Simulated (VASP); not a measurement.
# Ra2BrN (R-3m) in VASP: single point with PBE

Aim: the single point of Ra2BrN with PBE.

Everything below comes from runs of VASP 6.6.1. Logs are shortened: lines on timing, memory, paths and dates and some standing lists are left out, and cuts for length are marked.

**1. The cell of the first run**

The structure is trigonal, space group R-3m (No. 166). Conventional cell: a = 4.282 Å, b = 4.282 Å, c = 24.722 Å, α = 90.00°, β = 90.00°, γ = 120.00°. Within 4.0 Å of Ra (site symmetry 3m) lie 3 N at 2.91 Å and 3 Br at 3.58 Å and 3 Ra at 3.93 Å. Br (site symmetry -3m) has 6 Ra at 3.58 Å and 6 Br at 4.28 Å and 6 N at 4.81 Å within 4.9 Å. N (site symmetry -3m) has 6 Ra at 2.91 Å within 3.8 Å.

**2. Single point, PBE**

Contents of POSCAR:

```
Ra2BrN
1.0
    2.1408923298      1.2360447629      8.2406127348
   -2.1408923298      1.2360447629      8.2406127348
    0.0000000000     -2.4720895258      8.2406127348
Ra Br N
2 1 1
Direct
    0.2285039849      0.2285039849      0.2285039849
    0.7714960151      0.7714960151      0.7714960151
    0.0000000000      0.0000000000      0.0000000000
    0.5000000000      0.5000000000      0.5000000000
```

Contents of INCAR.step1:

```
  PREC = Accurate
  ENCUT = 520
  EDIFF = 1E-6
  ISMEAR = 0
  SIGMA = 0.05
  LREAL = F
  LASPH = T
  NELM = 80
  ALGO = Fast
  ISIF = 2
  LWAVE = F
  LCHARG = T
  GGA = PE
  NBANDS = 24
```

Contents of KPOINTS.step1:

```
regular mesh
0
Gamma
  10 10 10
```

Contents of INCAR.step2:

```
  PREC = Accurate
  ENCUT = 520
  EDIFF = 1E-6
  ISMEAR = -5
  SIGMA = 0.05
  LREAL = F
  LASPH = T
  NELM = 80
  ALGO = Fast
  ISIF = 2
  LWAVE = F
  LCHARG = F
  GGA = PE
  LORBIT = 11
  NEDOS = 2001
  ICHARG = 11
```

Contents of KPOINTS.step2:

```
regular mesh
0
Gamma
  15 15 15
```

Potentials or basis: VASP PAW PBE potentials, release 64 (Ra_sv, Br, N).

Command:

```
> cat potpaw_PBE.64/Ra_sv/POTCAR potpaw_PBE.64/Br/POTCAR potpaw_PBE.64/N/POTCAR > POTCAR
> cp INCAR.step1 INCAR
> cp KPOINTS.step1 KPOINTS
> mpirun -np 1 vasp_std > vasp.out
> cp INCAR.step2 INCAR
> cp KPOINTS.step2 KPOINTS
> mpirun -np 1 vasp_std > vasp.out
```

OUTCAR:

```text
PREC = Accurate
   ENCUT = 520
   EDIFF = 1E-6
   ISMEAR = -5
   LREAL = F
   LASPH = T
   NELM = 80
   ISIF = 2
   GGA = PE
   LORBIT = 11
   ICHARG = 11

 ion  position               nearest neighbor table
   1  0.229  0.229  0.229-
   2  0.771  0.771  0.771-
   3  0.000  0.000  0.000-
   4  0.500  0.500  0.500-

  LATTYP: Found a trigonal (rhomboedric) cell.
 ALAT       =     8.6034251824
 COS(alpha) =     0.8761554568

  Lattice vectors:

 A1 = (   2.1408923298,   1.2360447629,   8.2406127348)
 A2 = (  -2.1408923298,   1.2360447629,   8.2406127348)
 A3 = (   0.0000000000,  -2.4720895258,   8.2406127348)

Analysis of symmetry for initial positions (statically):
=====================================================================
 Subroutine PRICEL returns:
 Original cell was already a primitive cell.

 Routine SETGRP: Setting up the symmetry group for a
 trigonal (rhombohedral) supercell.

 Subroutine GETGRP returns: Found 12 space group operations
 (whereof 12 operations were pure point group operations)
 out of a pool of 12 trial point group operations.

The static configuration has the point symmetry D_3d.

Analysis of symmetry for dynamics (positions and initial velocities):
=====================================================================
 Subroutine PRICEL returns:
 Original cell was already a primitive cell.

 Routine SETGRP: Setting up the symmetry group for a
 trigonal (rhombohedral) supercell.

 Subroutine GETGRP returns: Found 12 space group operations
 (whereof 12 operations were pure point group operations)
 out of a pool of 12 trial point group operations.

The dynamic configuration has the point symmetry D_3d.

 Subroutine INISYM returns: Found 12 space group operations
 (whereof 12 operations are pure point group operations),
 and found     1 'primitive' translations

----------------------------------------------------------------------------------------

                                     Primitive cell

  volume of cell :     130.8398

  direct lattice vectors                    reciprocal lattice vectors
     2.140892330  1.236044763  8.240612735     0.233547476  0.134838698  0.040450067
    -2.140892330  1.236044763  8.240612735    -0.233547476  0.134838698  0.040450067
     0.000000000 -2.472089526  8.240612735     0.000000000 -0.269677396  0.040450067

  length of vectors
     8.603425182  8.603425182  8.603425182     0.272694162  0.272694162  0.272694162

  position of ions in fractional coordinates (direct lattice)
     0.228503985  0.228503985  0.228503985
     0.771496015  0.771496015  0.771496015
     0.000000000  0.000000000  0.000000000
     0.500000000  0.500000000  0.500000000

  ion indices of the primitive-cell ions
   primitive index   ion index
                 1           1
                 2           2
                 3           3
                 4           4

----------------------------------------------------------------------------------------

 KPOINTS: regular mesh

Automatic generation of k-mesh.
 Grid dimensions read from file:
 generate k-points for:   15   15   15

 Generating k-lattice:

  Cartesian coordinates                     Fractional coordinates (reciprocal lattice)
     0.015569832  0.008989247  0.002696671     0.066666667 -0.000000000 -0.000000000
    -0.015569832  0.008989247  0.002696671    -0.000000000  0.066666667 -0.000000000
     0.000000000 -0.017978493  0.002696671    -0.000000000 -0.000000000  0.066666667

  Length of vectors
     0.018179611  0.018179611  0.018179611

  Shift w.r.t. Gamma in fractional coordinates (k-lattice)
     0.000000000  0.000000000  0.000000000

 TETIRR: Found   1695 inequivalent tetrahedra from    20250

 Subroutine IBZKPT returns following result:
 ===========================================

 Found    344 irreducible k-points:

 Following reciprocal coordinates:
            Coordinates               Weight
  0.000000  0.000000  0.000000      1.000000
  0.066667  0.000000 -0.000000      6.000000
  0.133333  0.000000 -0.000000      6.000000
  0.200000  0.000000  0.000000      6.000000
  0.266667  0.000000 -0.000000      6.000000
  0.333333  0.000000 -0.000000      6.000000
[... 16 lines left out ...]
  0.133333  0.133333 -0.000000      6.000000
  0.200000  0.133333  0.000000     12.000000
 [... further k-points ...]
   k-points           NKPTS =    344   k-points in BZ     NKDIM =    344   number of bands    NBANDS=     20
   number of dos      NEDOS =   2001   number of ions     NIONS =      4
   total plane-waves  NPLWV = 262144
   dimension x,y,z NGX =    64 NGY =   64 NGZ =   64
   dimension x,y,z NGXF=   128 NGYF=  128 NGZF=  128
   ions per type =               2   1   1
   NGX,Y,Z   is equivalent  to a cutoff of  12.37, 12.37, 12.37 a.u.
   NGXF,Y,Z  is equivalent  to a cutoff of  24.73, 24.73, 24.73 a.u.
 SYSTEM =  unknown system
   PREC   = accura    normal or accurate (medium, high low for compatibility)
   ISTART =      0    job   : 0-new  1-cont  2-samecut
   ICHARG =     11    charge: 1-file 2-atom 10-const
   ISPIN  =      1    spin polarized calculation?
   LNONCOLLINEAR =      F non collinear calculations
   LSORBIT =      F    spin-orbit coupling
   LASPH  =      T    aspherical Exc in radial PAW
   ENCUT  =  520.0 eV  38.22 Ry    6.18 a.u.  16.00 16.00 16.00*2*pi/ulx,y,z
   NELM   =     80;   NELMIN=  2; NELMDL=  0     # of ELM steps
   EDIFF  = 0.1E-05   stopping-criterion for ELM
   LREAL  =      F    real-space projection
   EDIFFG = 0.1E-04   stopping-criterion for IOM
   NSW    =      0    number of steps for IOM
   IBRION =     -1    ionic relax: 0-MD 1-quasi-New 2-CG
   NFREE  =      0    steps in history (QN), initial steepest desc. (CG)
   ISIF   =      2    stress and relaxation
   ISYM   =      2    0-nonsym 1-usesym 2-fastsym
   POTIM  = 0.5000    time-step for ionic-motion
   TEBEG  =    0.0;   TEEND  =   0.0 temperature during run
   PSTRESS=    0.0 pullay stress
   NELECT =      32.0000    total number of electrons
   NUPDOWN=      -1.0000    fix difference up-down
   EMIN   =  10.00;   EMAX   =-10.00  energy-range for DOS
   EFERMI =   0.00;   METHOD = LEGACY
   ISMEAR =    -5;   SIGMA  =   0.05  broadening in eV -4-tet -1-fermi 0-gaus
   EFERMI_NEDOS =   21; number of points for ismear=-14 and -15
   IALGO  =     68    algorithm
   IMIX   =      4    mixing-type and parameters
     AMIX     =   0.40;   BMIX     =  1.00
     AMIX_MAG =   1.60;   BMIX_MAG =  1.00
  volume/ion in A,a.u.               =      32.71       220.74
  Fermi-wavevector in a.u.,A,eV,Ry     =   1.023792  1.934686 14.260936  1.048149
  Thomas-Fermi vector in A             =   2.157544
   LORBIT       =     11    0 simple, 1 ext, 2 COOP (PROOUT), +10 PAW based schemes
   GGA     = PE    functional components
   LHFCALC =     F    Hartree Fock is set to
   AEXX    =    0.0000 exact exchange contribution
   IVDW    =     0    specifies the selected vdW correction
   LEPSILON=     F    determine dielectric tensor
   LRPA    =     F    only Hartree local field effects (RPA)
 non-spin polarized calculation
 RMM-DIIS sequential band-by-band and
 Fermi weights with tetrahedron method with Bloechl corrections
  energy-cutoff  :      520.00
  volume of cell :      130.84
 maximum number of plane-waves:      3545

 number of electron      32.0000001 magnetization

 Free energy of the ion-electron system (eV)
  ---------------------------------------------------
  ext. energy  EPLUGINS =         0.00000000
  ---------------------------------------------------
  free energy    TOTEN  =       -16.79144530 eV

  energy without entropy =      -16.79144530  energy(sigma->0) =      -16.79144530

 E-fermi :   3.6509     XC(G=0):  -8.7994

 val. band max:        3.6411737448   @ k =  -0.4667   0.4667   0.0000
 cond. band min:       4.2924722888   @ k =   0.0000   0.0000   0.0000
 fundamental gap:      0.6512985441
 Fermi energy:         3.6509476006

 k-point     1 :       0.0000    0.0000    0.0000
  band No.  band energies     occupation
      1     -25.6603      2.00000
      2     -25.5623      2.00000
      3     -12.0859      2.00000
      4      -8.8445      2.00000
      5      -7.1566      2.00000
      6      -7.1310      2.00000
[... 12 lines left out ...]
     19       6.8284      0.00000
     20       7.0843      0.00000

 k-point     2 :       0.0667    0.0000   -0.0000
  band No.  band energies     occupation
      1     -25.6572      2.00000
      2     -25.5611      2.00000
      3     -12.0788      2.00000
      4      -8.8502      2.00000
      5      -7.2483      2.00000
      6      -7.1489      2.00000
[... 12 lines left out ...]
     19       6.5411      0.00000
     20       7.2057      0.00000

 k-point     3 :       0.1333    0.0000   -0.0000
  band No.  band energies     occupation
      1     -25.6483      2.00000
      2     -25.5579      2.00000
      3     -12.0588      2.00000
      4      -8.8670      2.00000
      5      -7.4183      2.00000
      6      -7.1956      2.00000
[... 12 lines left out ...]
     19       6.7239      0.00000
     20       7.3888      0.00000

 k-point     4 :       0.2000    0.0000    0.0000
  band No.  band energies     occupation
      1     -25.6348      2.00000
      2     -25.5536      2.00000
      3     -12.0296      2.00000
      4      -8.8948      2.00000
      5      -7.6278      2.00000
      6      -7.2578      2.00000
[... 429 lines left out ...]
 k-point    23 :       0.1333    0.1333   -0.0000
  band No.  band energies     occupation
      1     -25.6482      2.00000
      2     -25.5580      2.00000
      3     -12.0584      2.00000
      4      -8.8725      2.00000
      5      -7.3917      2.00000
      6      -7.1975      2.00000
[... 12 lines left out ...]
     19       6.7363      0.00000
     20       7.3668      0.00000

 k-point    24 :       0.2000    0.1333    0.0000
  band No.  band energies     occupation
      1     -25.6400      2.00000
      2     -25.5553      2.00000
      3     -12.0402      2.00000
      4      -8.8894      2.00000
      5      -7.4968      2.00000
      6      -7.3374      2.00000
[... 12 lines left out ...]
     19       6.9767      0.00000
     20       7.1103      0.00000

 [... further k-points ...]

------------------------ aborting loop because EDIFF is reached ----------------------------------------

  FORCE on cell =-STRESS in cart. coord.  units (eV):
  Direction    XX          YY          ZZ          XY          YZ          ZX
  --------------------------------------------------------------------------------------
  -------------------------------------------------------------------------------------
  Total       -0.0051181     -0.0051181      0.0336096      0.0000000      0.0000000      0.0000000
  in kB       -0.0626733     -0.0626733      0.4115610      0.0000000      0.0000000      0.0000000
  external PRESSURE =       0.0954048 kB  Pullay stress =       0.0000000 kB

 VOLUME and BASIS-vectors are now :
 -----------------------------------------------------------------------------
  energy-cutoff  :      520.00
  volume of cell :      130.84
      direct lattice vectors                 reciprocal lattice vectors
     2.140892330  1.236044763  8.240612735     0.233547476  0.134838698  0.040450067
    -2.140892330  1.236044763  8.240612735    -0.233547476  0.134838698  0.040450067
     0.000000000 -2.472089526  8.240612735     0.000000000 -0.269677396  0.040450067

 POSITION                                       TOTAL-FORCE (eV/Angst)
 -----------------------------------------------------------------------------------
      0.00000      0.00000      5.64904        -0.000000      0.000000      0.006549
      0.00000      0.00000     19.07280        -0.000000     -0.000000     -0.006549
      0.00000      0.00000      0.00000         0.000000     -0.000000      0.000000
      0.00000      0.00000     12.36092        -0.000000     -0.000000      0.000000
 -----------------------------------------------------------------------------------
    total drift:                                0.000000      0.000000      0.000000

  FREE ENERGIE OF THE ION-ELECTRON SYSTEM (eV)
  ---------------------------------------------------
  free  energy   TOTEN  =       -16.7914453027 eV

  energy  without entropy=      -16.7914453027  energy(sigma->0) =      -16.79144530

 total charge

# of ion       s       p       d       f       tot
--------------------------------------------------
    1        1.999   5.272   0.235   0.039   7.544
    2        1.999   5.272   0.235   0.039   7.544
    3        1.605   3.285   0.005   0.000   4.895
    4        1.257   2.262   0.000   0.000   3.519
--------------------------------------------------
tot          6.860  16.091   0.474   0.078  23.503
```

Run time: 56 min. Hardware: 1 thread of Intel Xeon 6975P-C (Granite Rapids), shared host; peak memory 1.5 GiB.

Results:

```yaml
Valence_electrons_inside_the_program's_atomic_spheres: Ra 7.54; Br 4.89; N 3.52
```

Levels at points of the mesh, in eV from the valence-band top:
```
           k point  band 12  band 13  band 14  band 15  band 16  band 17  band 18  band 19  band 20
(0.00, 0.00, 0.00)    -3.18    -3.18    -1.34    -0.70    -0.70     0.65     2.69     3.19     3.44
```

Caveat: spin-orbit coupling is left out, which moves the levels of the heavy elements.
